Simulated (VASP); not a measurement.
# RaS (P-6m2) in VASP: notebook, part 2 of 2

VASP 6.6.1. The steps go on from the part before.

**4. Relaxation of shape and atoms at fixed volume, PBEsol**

The input, INCAR:

```
ALGO = Normal
EDIFF = 1E-6
EDIFFG = -0.04
ENCUT = 600
GGA = PS
IBRION = 2
ISIF = 4
ISMEAR = 0
LASPH = T
LCHARG = F
LREAL = F
LWAVE = F
NELM = 100
NSW = 60
PREC = Accurate
SIGMA = 0.05
```

The input, KPOINTS:

```
k-points
0
Gamma
  6 6 4
```

The input, POSCAR:

```
RaS
1.0
    4.5620563562     -0.0000000001      0.0000000000
   -2.2810281780      3.9508566980      0.0000000000
    0.0000000000      0.0000000000      4.4523409806
Ra S
1 1
Direct
    0.0000000000      0.0000000000      0.0000000000
    0.6666666667      0.3333333333      0.5000000000
```

Potentials or basis: VASP PAW PBE potentials, release 64 (Ra_sv, S).

Command:

```sh
cat potpaw_PBE.64/Ra_sv/POTCAR potpaw_PBE.64/S/POTCAR > POTCAR
mpirun -np 1 vasp_std > vasp.out
```

OUTCAR:

```text
EDIFF = 1E-6
   EDIFFG = -0.04
   ENCUT = 600
   GGA = PS
   IBRION = 2
   ISIF = 4
   ISMEAR = 0
   LASPH = T
   LREAL = F
   NELM = 100
   NSW = 60
   PREC = Accurate

 ion  position               nearest neighbor table
   1  0.000  0.000  0.000-
   2  0.667  0.333  0.500-

  LATTYP: Found a hexagonal cell.
 ALAT       =     4.5620563562
 C/A-ratio  =     0.9759504559

  Lattice vectors:

 A1 = (   4.5620563562,  -0.0000000001,   0.0000000000)
 A2 = (  -2.2810281780,   3.9508566980,   0.0000000000)
 A3 = (   0.0000000000,   0.0000000000,   4.4523409806)

Analysis of symmetry for initial positions (statically):
=====================================================================
 Subroutine PRICEL returns:
 Original cell was already a primitive cell.

 Routine SETGRP: Setting up the symmetry group for a
 hexagonal supercell.

 Subroutine GETGRP returns: Found 12 space group operations
 (whereof 12 operations were pure point group operations)
 out of a pool of 24 trial point group operations.

The static configuration has the point symmetry D_3h.

Analysis of symmetry for dynamics (positions and initial velocities):
=====================================================================
 Subroutine PRICEL returns:
 Original cell was already a primitive cell.

 Routine SETGRP: Setting up the symmetry group for a
 hexagonal supercell.

 Subroutine GETGRP returns: Found 12 space group operations
 (whereof 12 operations were pure point group operations)
 out of a pool of 24 trial point group operations.

The dynamic configuration has the point symmetry D_3h.

 Subroutine INISYM returns: Found 12 space group operations
 (whereof 12 operations are pure point group operations),
 and found     1 'primitive' translations

----------------------------------------------------------------------------------------

                                     Primitive cell

  volume of cell :      80.2491

  direct lattice vectors                    reciprocal lattice vectors
     4.562056356 -0.000000000  0.000000000     0.219199396  0.126554831  0.000000000
    -2.281028178  3.950856698  0.000000000     0.000000000  0.253109661  0.000000000
     0.000000000  0.000000000  4.452340981     0.000000000  0.000000000  0.224600947

  length of vectors
     4.562056356  4.562056356  4.452340981     0.253109661  0.253109661  0.224600947

  position of ions in fractional coordinates (direct lattice)
     0.000000000  0.000000000  0.000000000
     0.666666667  0.333333333  0.500000000

  ion indices of the primitive-cell ions
   primitive index   ion index
                 1           1
                 2           2

----------------------------------------------------------------------------------------

 KPOINTS: k-points

Automatic generation of k-mesh.
 Grid dimensions read from file:
 generate k-points for:    6    6    4

 Generating k-lattice:

  Cartesian coordinates                     Fractional coordinates (reciprocal lattice)
     0.036533233  0.021092472  0.000000000     0.166666667  0.000000000  0.000000000
     0.000000000  0.042184944  0.000000000     0.000000000  0.166666667  0.000000000
     0.000000000  0.000000000  0.056150237     0.000000000  0.000000000  0.250000000

  Length of vectors
     0.042184944  0.042184944  0.056150237

  Shift w.r.t. Gamma in fractional coordinates (k-lattice)
     0.000000000  0.000000000  0.000000000

 Subroutine IBZKPT returns following result:
 ===========================================

 Found     21 irreducible k-points:

 Following reciprocal coordinates:
            Coordinates               Weight
  0.000000  0.000000  0.000000      1.000000
  0.166667  0.000000  0.000000      6.000000
  0.333333 -0.000000  0.000000      6.000000
  0.500000 -0.000000  0.000000      3.000000
  0.166667  0.166667  0.000000      6.000000
  0.333333  0.166667  0.000000     12.000000
[... 13 lines left out ...]
  0.333333  0.166667  0.500000     12.000000
  0.333333  0.333333  0.500000      2.000000
   k-points           NKPTS =     21   k-points in BZ     NKDIM =     21   number of bands    NBANDS=     12
   number of dos      NEDOS =    301   number of ions     NIONS =      2
   total plane-waves  NPLWV =  46656
   dimension x,y,z NGX =    36 NGY =   36 NGZ =   36
   dimension x,y,z NGXF=    72 NGYF=   72 NGZF=   72
   ions per type =               1   1
   NGX,Y,Z   is equivalent  to a cutoff of  13.12, 13.12, 13.44 a.u.
   NGXF,Y,Z  is equivalent  to a cutoff of  26.24, 26.24, 26.88 a.u.
 SYSTEM =  unknown system
   PREC   = accura    normal or accurate (medium, high low for compatibility)
   ISTART =      0    job   : 0-new  1-cont  2-samecut
   ICHARG =      2    charge: 1-file 2-atom 10-const
   ISPIN  =      1    spin polarized calculation?
   LNONCOLLINEAR =      F non collinear calculations
   LSORBIT =      F    spin-orbit coupling
   LASPH  =      T    aspherical Exc in radial PAW
   ENCUT  =  600.0 eV  44.10 Ry    6.64 a.u.   9.11  9.11  8.89*2*pi/ulx,y,z
   NELM   =    100;   NELMIN=  2; NELMDL= -5     # of ELM steps
   EDIFF  = 0.1E-05   stopping-criterion for ELM
   LREAL  =      F    real-space projection
   EDIFFG = -.4E-01   stopping-criterion for IOM
   NSW    =     60    number of steps for IOM
   IBRION =      2    ionic relax: 0-MD 1-quasi-New 2-CG
   NFREE  =      1    steps in history (QN), initial steepest desc. (CG)
   ISIF   =      4    stress and relaxation
   ISYM   =      2    0-nonsym 1-usesym 2-fastsym
   POTIM  = 0.5000    time-step for ionic-motion
   TEBEG  =    0.0;   TEEND  =   0.0 temperature during run
   PSTRESS=    0.0 pullay stress
   NELECT =      16.0000    total number of electrons
   NUPDOWN=      -1.0000    fix difference up-down
   EMIN   =  10.00;   EMAX   =-10.00  energy-range for DOS
   EFERMI =   0.00;   METHOD = LEGACY
   ISMEAR =     0;   SIGMA  =   0.05  broadening in eV -4-tet -1-fermi 0-gaus
   EFERMI_NEDOS =   21; number of points for ismear=-14 and -15
   IALGO  =     38    algorithm
   IMIX   =      4    mixing-type and parameters
     AMIX     =   0.40;   BMIX     =  1.00
     AMIX_MAG =   1.60;   BMIX_MAG =  1.00
  volume/ion in A,a.u.               =      40.12       270.77
  Fermi-wavevector in a.u.,A,eV,Ry     =   0.956389  1.807314 12.444984  0.914681
  Thomas-Fermi vector in A             =   2.085313
   LORBIT       =      0    0 simple, 1 ext, 2 COOP (PROOUT), +10 PAW based schemes
   GGA     = PS    functional components
   LHFCALC =     F    Hartree Fock is set to
   AEXX    =    0.0000 exact exchange contribution
   IVDW    =     0    specifies the selected vdW correction
   LEPSILON=     F    determine dielectric tensor
   LRPA    =     F    only Hartree local field effects (RPA)
 conjugate gradient relaxation of ions
 non-spin polarized calculation
 Gauss-broadening in eV      SIGMA  =   0.05
  energy-cutoff  :      600.00
  volume of cell :       80.25
 maximum number of plane-waves:      2712
   NGX = 19   NGY = 19   NGZ = 17

--------------------------------------- Ionic step        1  -------------------------------------------

 number of electron      16.0000002 magnetization

 Free energy of the ion-electron system (eV)
  ---------------------------------------------------
  ext. energy  EPLUGINS =         0.00000000
  ---------------------------------------------------
  free energy    TOTEN  =        -9.38376739 eV

  energy without entropy =       -9.38376739  energy(sigma->0) =       -9.38376739

------------------------ aborting loop because EDIFF is reached ----------------------------------------

  FORCE on cell =-STRESS in cart. coord.  units (eV):
  Direction    XX          YY          ZZ          XY          YZ          ZX
  --------------------------------------------------------------------------------------
  -------------------------------------------------------------------------------------
  Total       -1.5346108     -1.5346108     -4.3908469     -0.0000000     -0.0000000     -0.0000000
  in kB      -30.6385700    -30.6385700    -87.6634455     -0.0000000     -0.0000000     -0.0000000
  external PRESSURE =     -49.6468618 kB  Pullay stress =       0.0000000 kB
[... 57 lines left out ...]
  energy  without entropy=       -9.4604880728  energy(sigma->0) =       -9.46048807

--------------------------------------- Ionic step        3  -------------------------------------------

 number of electron      15.9999998 magnetization

 Free energy of the ion-electron system (eV)
  ---------------------------------------------------
  ext. energy  EPLUGINS =         0.00000000
  ---------------------------------------------------
  free energy    TOTEN  =        -9.46261749 eV

  energy without entropy =       -9.46261749  energy(sigma->0) =       -9.46261749

 E-fermi :   2.1490     XC(G=0):  -8.3137

 val. band max:        1.8841605798   @ k =   0.0000   0.0000   0.0000
 cond. band min:       3.5814050802   @ k =   0.0000   0.0000   0.0000
 fundamental gap:      1.6972445004
 Fermi energy:         2.1490230640

 k-point     1 :       0.0000    0.0000    0.0000
  band No.  band energies     occupation
      1     -27.0224      2.00000
      2      -8.6085      2.00000
      3      -8.6085      2.00000
      4      -8.5072      2.00000
      5      -8.4441      2.00000
      6       1.2462      2.00000
      7       1.2462      2.00000
      8       1.8842      2.00000
      9       3.5814      0.00000
     10       4.2909      0.00000
     11       7.2504      0.00000
     12       7.2504      0.00000
[... 327 lines left out ...]
  FREE ENERGIE OF THE ION-ELECTRON SYSTEM (eV)
  ---------------------------------------------------
  free  energy   TOTEN  =        -9.4626174939 eV

  energy  without entropy=       -9.4626174939  energy(sigma->0) =       -9.46261749

 reached required accuracy - stopping structural energy minimisation
```

It took 30 s on 1 thread of Intel Xeon 6975P-C (Granite Rapids), shared host; peak memory 0.23 GiB.

Results:

- Free energy: -9.4626 eV
- Energy gained by relaxing: 39.4 meV/atom
- Ionic steps: 3
- Pressure after relaxing: -4.6 GPa
- Band gap on the k mesh: 1.70 eV

Step by step:
```
step  energy change (eV)  largest force (eV/Å)  pressure (GPa)  volume (Å³)
   1              0.0000                0.0000           -4.96        80.25
   2             -0.0767                0.0000           -4.68        80.25
   3             -0.0789                0.0000           -4.63        80.25
```

Final structure:
```
CELL_PARAMETERS angstrom
4.69047 0.00000 0.00000
-2.34523 4.06206 0.00000
0.00000 0.00000 4.21189
ATOMIC_POSITIONS crystal
Ra 0.00000 0.00000 0.00000
S 0.66667 0.33333 0.50000
```

Caveat: the PAW data sets were made with another functional, which shifts forces and pressure a little; spin-orbit coupling is left out, which moves the levels of the heavy elements.

**5. The runs side by side**

| task | cell | cutoff (eV) | gap on the mesh (eV) | pressure (GPa) |
| --- | --- | --- | --- | --- |
| single point | a = 4.562, b = 4.562, c = 4.452 Å, angles 90.0, 90.0, 120.0°, 2 atoms | 520 | 1.60 | -5.0 |
| single point | a = 4.692, b = 4.692, c = 4.210 Å, angles 90.0, 90.0, 120.0°, 2 atoms | 520 | 1.70 | -4.6 |
| relaxation of shape and atoms at fixed volume | relaxed from a = 4.562, b = 4.562, c = 4.452 Å, angles 90.0, 90.0, 120.0°, 2 atoms | 600 | 1.70 | -4.6 |

Alike in all rows: level PBEsol; potentials or basis VASP PAW PBE potentials, release 64 (Ra_sv, S); no spin polarisation; k mesh 6 × 6 × 4; smearing gaussian 0.05 eV.

Caveats: the PAW data sets were made with another functional, which shifts forces and pressure a little; spin-orbit coupling is left out, which moves the levels of the heavy elements; the stress differs along the axes, from -9 to -3 GPa (at least some runs); the cell stands under tension (at least some runs).

Total energies depend on the potentials used, so only differences within one code and one set of settings carry meaning.
